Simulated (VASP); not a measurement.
# CsIr3 (Pm-3m) in VASP: further runs

Runs on CsIr3. Level: PBE. Tasks: single point.

Everything below comes from runs of VASP 6.6.1. Logs are shortened: lines on timing, memory, paths and dates and some standing lists are left out, and cuts for length are marked.

## 1. The cell of the first run

It takes space group Pm-3m (No. 221, cubic). Conventional cell: a = 4.454 Å, b = 4.454 Å, c = 4.454 Å, α = 90.00°, β = 90.00°, γ = 90.00°. Ir (site symmetry 4/mmm) has 8 Ir at 3.15 Å and 4 Cs at 3.15 Å within 4.1 Å. Cs (site symmetry m-3m) has 12 Ir at 3.15 Å within 4.1 Å.

## 2. Single point, PBE

The input, INCAR:

```
SYSTEM = CsIr3
  ALGO = Normal
  EDIFF = 1E-6
  ENCUT = 500
  GGA = PE
  GGA_COMPAT = .False.
  ISIF = 2
  ISMEAR = 0
  LASPH = .True.
  LCHARG = .False.
  LREAL = .False.
  LWAVE = .False.
  NBANDS = 26
  NELM = 120
  PREC = Accurate
  SIGMA = 0.162
```

The input, KPOINTS:

```
k-points
0
Gamma
  8 8 8
  0 0 0
```

The input, POSCAR:

```
CsIr3
1.0
    4.4537760000      0.0000000000      0.0000000000
    0.0000000000      4.4537760000      0.0000000000
    0.0000000000      0.0000000000      4.4537760000
Ir Cs
3 1
Direct
    0.0000000000      0.5000000000      0.5000000000
    0.5000000000      0.0000000000      0.5000000000
    0.5000000000      0.5000000000      0.0000000000
    0.0000000000      0.0000000000      0.0000000000
```

Potentials or basis: VASP PAW PBE potentials, release 64 (Ir, Cs_sv).

Command:

```sh
cat potpaw_PBE.64/Ir/POTCAR potpaw_PBE.64/Cs_sv/POTCAR > POTCAR
mpirun -np 1 vasp_std > vasp.out
```

OUTCAR:

```text
SYSTEM = CsIr3
   EDIFF = 1E-6
   ENCUT = 500
   GGA = PE
   ISIF = 2
   ISMEAR = 0
   LASPH = .True.
   LREAL = .False.
   NELM = 120
   PREC = Accurate

 ion  position               nearest neighbor table
   1  0.000  0.500  0.500-   2 3.15   3 3.15   4 3.15   3 3.15   4 3.15   2 3.15   4 3.15   4 3.15
                             2 3.15   3 3.15   3 3.15   2 3.15
   2  0.500  0.000  0.500-   1 3.15   3 3.15   4 3.15   3 3.15   4 3.15   1 3.15   3 3.15   3 3.15
                             1 3.15   4 3.15   4 3.15   1 3.15
   3  0.500  0.500  0.000-   1 3.15   2 3.15   4 3.15   1 3.15   2 3.15   2 3.15   4 3.15   2 3.15
                             1 3.15   4 3.15   1 3.15   4 3.15
   4  0.000  0.000  0.000-   1 3.15   2 3.15   3 3.15   1 3.15   2 3.15   1 3.15   3 3.15   1 3.15
                             2 3.15   3 3.15   2 3.15   3 3.15

  LATTYP: Found a simple cubic cell.
 ALAT       =     4.4537760000

  Lattice vectors:

 A1 = (   4.4537760000,   0.0000000000,   0.0000000000)
 A2 = (   0.0000000000,   4.4537760000,   0.0000000000)
 A3 = (   0.0000000000,   0.0000000000,   4.4537760000)

Analysis of symmetry for initial positions (statically):
=====================================================================
 Subroutine PRICEL returns:
 Original cell was already a primitive cell.

 Routine SETGRP: Setting up the symmetry group for a
 simple cubic supercell.

 Subroutine GETGRP returns: Found 48 space group operations
 (whereof 48 operations were pure point group operations)
 out of a pool of 48 trial point group operations.

The static configuration has the point symmetry O_h .

Analysis of symmetry for dynamics (positions and initial velocities):
=====================================================================
 Subroutine PRICEL returns:
 Original cell was already a primitive cell.

 Routine SETGRP: Setting up the symmetry group for a
 simple cubic supercell.

 Subroutine GETGRP returns: Found 48 space group operations
 (whereof 48 operations were pure point group operations)
 out of a pool of 48 trial point group operations.

The dynamic configuration has the point symmetry O_h .

 Subroutine INISYM returns: Found 48 space group operations
 (whereof 48 operations are pure point group operations),
 and found     1 'primitive' translations

----------------------------------------------------------------------------------------

                                     Primitive cell

  volume of cell :      88.3456

  direct lattice vectors                    reciprocal lattice vectors
     4.453776000  0.000000000  0.000000000     0.224528580  0.000000000  0.000000000
     0.000000000  4.453776000  0.000000000     0.000000000  0.224528580  0.000000000
     0.000000000  0.000000000  4.453776000     0.000000000  0.000000000  0.224528580

  length of vectors
     4.453776000  4.453776000  4.453776000     0.224528580  0.224528580  0.224528580

  position of ions in fractional coordinates (direct lattice)
     0.000000000  0.500000000  0.500000000
     0.500000000  0.000000000  0.500000000
     0.500000000  0.500000000  0.000000000
     0.000000000  0.000000000  0.000000000

  ion indices of the primitive-cell ions
   primitive index   ion index
                 1           1
                 2           2
                 3           3
                 4           4

----------------------------------------------------------------------------------------

 KPOINTS: k-points

Automatic generation of k-mesh.
 Grid dimensions read from file:
 generate k-points for:    8    8    8

 Generating k-lattice:

  Cartesian coordinates                     Fractional coordinates (reciprocal lattice)
     0.028066072  0.000000000  0.000000000     0.125000000  0.000000000  0.000000000
     0.000000000  0.028066072  0.000000000     0.000000000  0.125000000  0.000000000
     0.000000000  0.000000000  0.028066072     0.000000000  0.000000000  0.125000000

  Length of vectors
     0.028066072  0.028066072  0.028066072

  Shift w.r.t. Gamma in fractional coordinates (k-lattice)
     0.000000000  0.000000000  0.000000000

 Subroutine IBZKPT returns following result:
 ===========================================

 Found     35 irreducible k-points:

 Following reciprocal coordinates:
            Coordinates               Weight
  0.000000  0.000000  0.000000      1.000000
  0.125000  0.000000  0.000000      6.000000
  0.250000  0.000000  0.000000      6.000000
  0.375000  0.000000  0.000000      6.000000
  0.500000  0.000000  0.000000      3.000000
  0.125000  0.125000  0.000000     12.000000
[... 16 lines left out ...]
  0.375000  0.375000  0.125000     24.000000
  0.500000  0.375000  0.125000     24.000000
 [... further k-points ...]
   k-points           NKPTS =     35   k-points in BZ     NKDIM =     35   number of bands    NBANDS=     26
   number of dos      NEDOS =    301   number of ions     NIONS =      4
   total plane-waves  NPLWV =  32768
   dimension x,y,z NGX =    32 NGY =   32 NGZ =   32
   dimension x,y,z NGXF=    64 NGYF=   64 NGZF=   64
   ions per type =               3   1
   NGX,Y,Z   is equivalent  to a cutoff of  11.94, 11.94, 11.94 a.u.
   NGXF,Y,Z  is equivalent  to a cutoff of  23.89, 23.89, 23.89 a.u.
 SYSTEM =  CsIr3
   PREC   = accura    normal or accurate (medium, high low for compatibility)
   ISTART =      0    job   : 0-new  1-cont  2-samecut
   ICHARG =      2    charge: 1-file 2-atom 10-const
   ISPIN  =      1    spin polarized calculation?
   LNONCOLLINEAR =      F non collinear calculations
   LSORBIT =      F    spin-orbit coupling
   LASPH  =      T    aspherical Exc in radial PAW
   ENCUT  =  500.0 eV  36.75 Ry    6.06 a.u.   8.12  8.12  8.12*2*pi/ulx,y,z
   NELM   =    120;   NELMIN=  2; NELMDL= -5     # of ELM steps
   EDIFF  = 0.1E-05   stopping-criterion for ELM
   LREAL  =      F    real-space projection
   EDIFFG = 0.1E-04   stopping-criterion for IOM
   NSW    =      0    number of steps for IOM
   IBRION =     -1    ionic relax: 0-MD 1-quasi-New 2-CG
   NFREE  =      0    steps in history (QN), initial steepest desc. (CG)
   ISIF   =      2    stress and relaxation
   ISYM   =      2    0-nonsym 1-usesym 2-fastsym
   POTIM  = 0.5000    time-step for ionic-motion
   TEBEG  =    0.0;   TEEND  =   0.0 temperature during run
   PSTRESS=    0.0 pullay stress
   NELECT =      36.0000    total number of electrons
   NUPDOWN=      -1.0000    fix difference up-down
   EMIN   =  10.00;   EMAX   =-10.00  energy-range for DOS
   EFERMI =   0.00;   METHOD = LEGACY
   ISMEAR =     0;   SIGMA  =   0.16  broadening in eV -4-tet -1-fermi 0-gaus
   EFERMI_NEDOS =   21; number of points for ismear=-14 and -15
   IALGO  =     38    algorithm
   IMIX   =      4    mixing-type and parameters
     AMIX     =   0.40;   BMIX     =  1.00
     AMIX_MAG =   1.60;   BMIX_MAG =  1.00
  volume/ion in A,a.u.               =      22.09       149.05
  Fermi-wavevector in a.u.,A,eV,Ry     =   1.213707  2.293574 20.042543  1.473085
  Thomas-Fermi vector in A             =   2.349151
   LORBIT       =      0    0 simple, 1 ext, 2 COOP (PROOUT), +10 PAW based schemes
   GGA     = PE    functional components
   LHFCALC =     F    Hartree Fock is set to
   AEXX    =    0.0000 exact exchange contribution
   IVDW    =     0    specifies the selected vdW correction
   LEPSILON=     F    determine dielectric tensor
   LRPA    =     F    only Hartree local field effects (RPA)
 non-spin polarized calculation
 Gauss-broadening in eV      SIGMA  =   0.16
  energy-cutoff  :      500.00
  volume of cell :       88.35
 maximum number of plane-waves:      2276
   NGX = 17   NGY = 17   NGZ = 17

 number of electron      36.0000002 magnetization

 Free energy of the ion-electron system (eV)
  ---------------------------------------------------
  ext. energy  EPLUGINS =         0.00000000
  ---------------------------------------------------
  free energy    TOTEN  =       -19.29410044 eV

  energy without entropy =      -19.16522184  energy(sigma->0) =      -19.22966114

 E-fermi :   4.5653     XC(G=0): -11.5127

 val. band max:        4.5604571740   @ k =   0.3750   0.1250   0.1250
 cond. band min:       4.5681415076   @ k =   0.2500   0.1250   0.0000
 fundamental gap:      0.0076843336
 Fermi energy:         4.5653160650

 k-point     1 :       0.0000    0.0000    0.0000
  band No.  band energies     occupation
      1     -15.9125      2.00000
      2      -2.8887      2.00000
      3      -2.8887      2.00000
      4      -2.8887      2.00000
      5      -0.9294      2.00000
      6       1.1764      2.00000
[... 18 lines left out ...]
     25       9.1363      0.00000
     26      13.7350      0.00000

 k-point     2 :       0.1250    0.0000    0.0000
  band No.  band energies     occupation
      1     -15.9007      2.00000
      2      -3.2057      2.00000
      3      -2.9250      2.00000
      4      -2.9250      2.00000
      5      -0.6471      2.00000
      6       1.3014      2.00000
[... 18 lines left out ...]
     25      10.5411      0.00000
     26      12.5845      0.00000

 k-point     3 :       0.2500    0.0000    0.0000
  band No.  band energies     occupation
      1     -15.8720      2.00000
      2      -3.7649      2.00000
      3      -3.0085      2.00000
      4      -3.0085      2.00000
      5      -0.0710      2.00000
      6       1.6553      2.00000
[... 18 lines left out ...]
     25      11.2027      0.00000
     26      11.6768      0.00000

 k-point     4 :       0.3750    0.0000    0.0000
  band No.  band energies     occupation
      1     -15.8429      2.00000
      2      -4.1909      2.00000
      3      -3.0866      2.00000
      4      -3.0866      2.00000
      5       0.5935      2.00000
      6       1.8336      2.00000
[... 18 lines left out ...]
     25      10.2491      0.00000
     26      12.4261      0.00000
[... 496 lines left out ...]
      1     -15.8044      2.00000
      2      -4.0763      2.00000
      3      -3.5557      2.00000
      4      -3.2167      2.00000
      5       1.2621      2.00000
      6       2.0372      2.00000
[... 18 lines left out ...]
     25      10.4928      0.00000
     26      12.3622      0.00000

 k-point    23 :       0.3750    0.3750    0.1250
  band No.  band energies     occupation
      1     -15.7969      2.00000
      2      -3.9020      2.00000
      3      -3.7297      2.00000
      4      -3.2474      2.00000
      5       1.2349      2.00000
      6       1.7976      2.00000
[... 18 lines left out ...]
     25      10.2598      0.00000
     26      11.9762      0.00000

 k-point    24 :       0.5000    0.3750    0.1250
  band No.  band energies     occupation
      1     -15.7902      2.00000
      2      -3.9107      2.00000
      3      -3.7574      2.00000
      4      -3.2597      2.00000
      5       1.3418      2.00000
      6       1.8656      2.00000
[... 18 lines left out ...]
     25      10.2810      0.00000
     26      11.6660      0.00000

 [... further k-points ...]

------------------------ aborting loop because EDIFF is reached ----------------------------------------

  FORCE on cell =-STRESS in cart. coord.  units (eV):
  Direction    XX          YY          ZZ          XY          YZ          ZX
  --------------------------------------------------------------------------------------
  -------------------------------------------------------------------------------------
  Total       -7.3984487     -7.3984487     -7.3984487     -0.0000000      0.0000000      0.0000000
  in kB     -134.1733104   -134.1733104   -134.1733104     -0.0000000      0.0000000      0.0000000
  external PRESSURE =    -134.1733104 kB  Pullay stress =       0.0000000 kB

 VOLUME and BASIS-vectors are now :
 -----------------------------------------------------------------------------
  energy-cutoff  :      500.00
  volume of cell :       88.35
      direct lattice vectors                 reciprocal lattice vectors
     4.453776000  0.000000000  0.000000000     0.224528580  0.000000000  0.000000000
     0.000000000  4.453776000  0.000000000     0.000000000  0.224528580  0.000000000
     0.000000000  0.000000000  4.453776000     0.000000000  0.000000000  0.224528580

 POSITION                                       TOTAL-FORCE (eV/Angst)
 -----------------------------------------------------------------------------------
      0.00000      2.22689      2.22689         0.000000      0.000000      0.000000
      2.22689      0.00000      2.22689         0.000000      0.000000      0.000000
      2.22689      2.22689      0.00000         0.000000      0.000000      0.000000
      0.00000      0.00000      0.00000         0.000000      0.000000      0.000000
 -----------------------------------------------------------------------------------
    total drift:                                0.000000     -0.000000     -0.000000

  FREE ENERGIE OF THE ION-ELECTRON SYSTEM (eV)
  ---------------------------------------------------
  free  energy   TOTEN  =       -19.2941004370 eV

  energy  without entropy=      -19.1652218402  energy(sigma->0) =      -19.22966114
```

Run time: 43 s. Hardware: 1 thread of Intel Xeon 8481C, shared host; peak memory 0.22 GiB.

Results:

```yaml
Free_energy: -19.2941 eV
Pressure: -13.4 GPa
Band_gap_on_the_k_mesh: zero (bands 18 and 19 overlap by 1.22 eV)
```

Caveat: the cell stands under tension; spin-orbit coupling is left out, which moves the levels of the heavy elements.

## 3. Single point, PBE

This run uses another cell than the first one, of 18.23 Å³/atom.

The input, INCAR:

```
SYSTEM = CsIr3
ALGO     = Normal         ! electronic algorithm
EDIFF    = 1E-6           ! SCF threshold, eV
ENCUT    = 560            ! plane-wave cutoff, eV
GGA      = PE             ! functional
GGA_COMPAT= .FALSE.      
ISIF     = 2              ! what is computed and relaxed
ISMEAR   = 0              ! smearing method
LASPH    = .TRUE.         ! aspherical terms in the spheres
LCHARG   = .FALSE.        ! write CHGCAR
LREAL    = .FALSE.        ! projectors in reciprocal space
LWAVE    = .FALSE.        ! write WAVECAR
NBANDS   = 38             ! bands
NELM     = 120            ! most SCF steps
PREC     = Accurate       ! precision mode
SIGMA    = 0.162          ! smearing width, eV
```

The input, KPOINTS:

```
k-points
0
G
  8 8 8
  0 0 0
```

The input, POSCAR:

```
CsIr3
1.0
    4.1781274585      0.0000000000      0.0000000000
    0.0000000000      4.1781274585      0.0000000000
    0.0000000000      0.0000000000      4.1781274585
Ir Cs
3 1
Direct
    0.0000000000      0.5000000000      0.5000000000
    0.5000000000      0.0000000000      0.5000000000
    0.5000000000      0.5000000000      0.0000000000
    0.0000000000      0.0000000000      0.0000000000
```

Potentials or basis: VASP PAW PBE potentials, release 64 (Ir_sv_GW, Cs_sv).

Command:

```sh
cat potpaw_PBE.64/Ir_sv_GW/POTCAR potpaw_PBE.64/Cs_sv/POTCAR > POTCAR
mpirun -np 1 vasp_std > vasp.out
```

It took 43 s on 1 thread of AMD EPYC 9R45 (Zen 5), shared host; peak memory 0.21 GiB.

Results (log left out):

```yaml
Free_energy: -21.6371 eV
Pressure: 1.1 GPa
Band_gap_on_the_k_mesh: zero (bands 30 and 31 overlap by 1.56 eV)
```

Levels at points of the mesh, in eV from the Fermi level:
```tsv
k point	band 27	band 28	band 29	band 30	band 31	band 32	band 33	band 34
(0.00, 0.00, 0.00)	0.02	0.02	0.93	1.38	1.38	1.38	4.73	4.73
(0.50, 0.00, 0.00)	-1.26	-1.02	-0.16	-0.16	0.20	0.95	1.39	4.03
(0.50, 0.50, 0.00)	-1.36	-0.61	-0.53	0.04	0.04	0.13	0.96	3.47
(0.50, 0.50, 0.50)	-0.92	-0.92	-0.06	0.98	0.98	0.98	3.76	3.76
```

Caveat: spin-orbit coupling is left out, which moves the levels of the heavy elements.
